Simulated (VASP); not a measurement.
# HfB2 (P6/mmm) in VASP: further runs, part 2 of 2

VASP 6.6.1. Earlier steps stand in the parts before.

## (3) Relaxation of cell and atoms, PBEsol

This run uses another cell than the first one, of 9.90 Å³/atom.

The input, INCAR:

```
ALGO = Normal
EDIFF = 1E-7
EDIFFG = -0.002
ENCUT = 500
GGA = PS
GGA_COMPAT = False
IBRION = 2
ISIF = 3
ISMEAR = -1
LASPH = True
LCHARG = False
LREAL = False
LWAVE = False
NELM = 120
NELMIN = 4
NSW = 100
PREC = Accurate
SIGMA = 0.05
```

The input, KPOINTS:

```
k-points
0
Gamma
  14 14 10
```

The input, POSCAR:

```
HfB2
1.0
    3.1400000000      0.0000000000      0.0000000000
   -1.5700000000      2.7193197679      0.0000000000
    0.0000000000      0.0000000000      3.4800000000
Hf B
1 2
Direct
    0.0000000000      0.0000000000      0.0000000000
    0.3333333333      0.6666666667      0.5000000000
    0.6666666667      0.3333333333      0.5000000000
```

Potentials or basis: VASP PAW PBE potentials, release 64 (Hf_pv, B).

The run is started by

```sh
> cat potpaw_PBE.64/Hf_pv/POTCAR potpaw_PBE.64/B/POTCAR > POTCAR
> mpirun -np 1 vasp_std > vasp.out
```

OUTCAR:

```text
EDIFF = 1E-7
   EDIFFG = -0.002
   ENCUT = 500
   GGA = PS
   IBRION = 2
   ISIF = 3
   ISMEAR = -1
   LASPH = True
   LREAL = False
   NELM = 120
   NELMIN = 4
   NSW = 100
   PREC = Accurate

 ion  position               nearest neighbor table
   1  0.000  0.000  0.000-   2 2.51   3 2.51   2 2.51   3 2.51   3 2.51   3 2.51   2 2.51   2 2.51
                             3 2.51   3 2.51   2 2.51   2 2.51
   2  0.333  0.667  0.500-   3 1.81   3 1.81   3 1.81   1 2.51   1 2.51   1 2.51   1 2.51   1 2.51
                             1 2.51
   3  0.667  0.333  0.500-   2 1.81   2 1.81   2 1.81   1 2.51   1 2.51   1 2.51   1 2.51   1 2.51
                             1 2.51

  LATTYP: Found a hexagonal cell.
 ALAT       =     3.1400000000
 C/A-ratio  =     1.1082802548

  Lattice vectors:

 A1 = (   3.1400000000,   0.0000000000,   0.0000000000)
 A2 = (  -1.5700000000,   2.7193197679,   0.0000000000)
 A3 = (   0.0000000000,   0.0000000000,   3.4800000000)

Analysis of symmetry for initial positions (statically):
=====================================================================
 Subroutine PRICEL returns:
 Original cell was already a primitive cell.

 Routine SETGRP: Setting up the symmetry group for a
 hexagonal supercell.

 Subroutine GETGRP returns: Found 24 space group operations
 (whereof 24 operations were pure point group operations)
 out of a pool of 24 trial point group operations.

The static configuration has the point symmetry D_6h.

Analysis of symmetry for dynamics (positions and initial velocities):
=====================================================================
 Subroutine PRICEL returns:
 Original cell was already a primitive cell.

 Routine SETGRP: Setting up the symmetry group for a
 hexagonal supercell.

 Subroutine GETGRP returns: Found 24 space group operations
[... 144 lines left out ...]
--------------------------------------- Ionic step        1  -------------------------------------------

 number of electron      15.9999998 magnetization

 Free energy of the ion-electron system (eV)
  ---------------------------------------------------
  ext. energy  EPLUGINS =         0.00000000
  ---------------------------------------------------
  free energy    TOTEN  =       -27.85932183 eV

  energy without entropy =      -27.85722735  energy(sigma->0) =      -27.85827459

------------------------ aborting loop because EDIFF is reached ----------------------------------------

  FORCE on cell =-STRESS in cart. coord.  units (eV):
  Direction    XX          YY          ZZ          XY          YZ          ZX
  --------------------------------------------------------------------------------------
  -------------------------------------------------------------------------------------
  Total       -0.7384200     -0.7384200     -1.0093414      0.0000000      0.0000000     -0.0000000
  in kB      -39.8148313    -39.8148313    -54.4226272      0.0000000      0.0000000     -0.0000000
  external PRESSURE =     -44.6840966 kB  Pullay stress =       0.0000000 kB
[... 98 lines left out ...]
--------------------------------------- Ionic step        4  -------------------------------------------

 number of electron      15.9999999 magnetization

 Free energy of the ion-electron system (eV)
  ---------------------------------------------------
  ext. energy  EPLUGINS =         0.00000000
  ---------------------------------------------------
  free energy    TOTEN  =       -27.86723895 eV

  energy without entropy =      -27.86522231  energy(sigma->0) =      -27.86623063

 E-fermi :   7.7061     XC(G=0): -12.7654

 val. band max:        7.6914652800   @ k =   0.3571   0.1429   0.0000
 cond. band min:       7.7130653833   @ k =   0.2857   0.2143   0.0000
 fundamental gap:      0.0216001033
 Fermi energy:         7.7061448553

 k-point     1 :       0.0000    0.0000    0.0000
  band No.  band energies     occupation
      1     -22.8223      2.00000
      2     -22.2985      2.00000
      3     -22.2985      2.00000
      4      -6.1310      2.00000
      5       4.6307      2.00000
      6       4.7278      2.00000
      7       4.7278      2.00000
      8       4.9959      2.00000
      9      11.7692      0.00000
     10      11.7692      0.00000
     11      12.5004      0.00000
     12      12.5004      0.00000
[... 331 lines left out ...]
 k-point    24 :       0.3571    0.2857    0.0000
  band No.  band energies     occupation
      1     -22.9215      2.00000
      2     -22.7988      2.00000
      3     -22.6635      2.00000
      4      -0.8175      2.00000
      5      -0.7799      2.00000
      6       0.3154      2.00000
      7       4.6723      2.00000
      8       5.5574      2.00000
      9       8.8511      0.00000
     10       9.8242      0.00000
     11      11.4107      0.00000
     12      16.6029      0.00000

 [... further k-points ...]

------------------------ aborting loop because EDIFF is reached ----------------------------------------

  FORCE on cell =-STRESS in cart. coord.  units (eV):
  Direction    XX          YY          ZZ          XY          YZ          ZX
  --------------------------------------------------------------------------------------
  -------------------------------------------------------------------------------------
  Total       -0.0025135     -0.0025135     -0.0006392      0.0000000      0.0000000      0.0000000
  in kB       -0.1379490     -0.1379490     -0.0350842      0.0000000      0.0000000      0.0000000
  external PRESSURE =      -0.1036607 kB  Pullay stress =       0.0000000 kB
[... 18 lines left out ...]
  FREE ENERGIE OF THE ION-ELECTRON SYSTEM (eV)
  ---------------------------------------------------
  free  energy   TOTEN  =       -27.8672389512 eV

  energy  without entropy=      -27.8652223054  energy(sigma->0) =      -27.86623063

 reached required accuracy - stopping structural energy minimisation
```

Wall time 1.9 min (1 thread of Intel Xeon (Emerald Rapids), shared host); peak memory 0.19 GiB.

Results:

```yaml
Free_energy: -27.8672 eV
Relaxed_volume: 9.73 Å³/atom
Relaxed_cell: a = 3.127 Å, b = 3.127 Å, c = 3.447 Å, α = 90.00°, β = 90.00°, γ = 120.00°
Space_group_after_relaxing_to_0.1_Å: P6/mmm (No. 191)
Energy_gained_by_relaxing: 2.6 meV/atom
Ionic_steps: 4
Pressure_after_relaxing: 0.0 GPa
Band_gap_on_the_k_mesh: zero (bands 8 and 9 overlap by 1.14 eV)
```

The path:
```tsv
step	energy change (eV)	largest force (eV/Å)	pressure (GPa)	volume (Å³)
1	0.0000	0.0000	-4.47	29.71
2	0.0046	0.0000	6.27	28.54
3	-0.0077	0.0000	0.08	29.19
4	-0.0079	0.0000	-0.01	29.19
```

Final structure:
```
Hf B
1.0
     3.12705    0.00000    0.00000
    -1.56353    2.70811    0.00000
     0.00000    0.00000    3.44718
Hf B
1 2
Direct
  0.00000 0.00000 0.00000
  0.33333 0.66667 0.50000
  0.66667 0.33333 0.50000
```

Caveat: the PAW data sets were made with another functional, which shifts forces and pressure a little; spin-orbit coupling is left out, which moves the levels of the heavy elements.

The gap in the log of VASP goes by the Fermi energy; the results here count the filled bands.